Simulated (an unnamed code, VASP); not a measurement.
## MnS: VASP beside the unnamed code

```xyz
2
Lattice="3.0990 0.0000 0.0000 0.0000 3.0990 0.0000 0.0000 0.0000 3.0990" Properties=species:S:1:pos:R:3 pbc="T T T"
Mn    1.5495    1.5495    1.5495
S     0.0000    0.0000    0.0000
```

Alike in both runs: task single point; functional LDA; k mesh 7 × 7 × 7; occupations methfessel-paxton of order 1, width 0.3 eV; collinear spin.

|  | VASP | unnamed code |
| --- | --- | --- |
| version | VASP 6.6.1 | unnamed code |
| potentials or method | VASP PAW LDA potentials, release 64 (Mn_pv, S), cutoff 500 eV | plane waves, PAW |
| valence electrons in the cell | 19 | 21 |

|  | VASP | unnamed code | unnamed code less VASP |
| --- | --- | --- | --- |
| pressure (GPa) | -19.1 | -18.2 | +0.93 |
| net moment per atom (μB) | 1.58 | 1.61 | +0.030 |
| size of the moment on the site where the two differ most (μB) | 3.14 | 3.20 | +0.061 |

LDA's correlation is that of Perdew and Zunger in VASP and of Perdew and Wang (1992) in the unnamed code. Site moments also hang on the region over which each program counts them. VASP's potentials hold 19 valence electrons a cell and the unnamed code's 21, so a difference there can come from the potentials and not from the codes. The unnamed code's warnings: stability check not made, stress scf threshold loose.
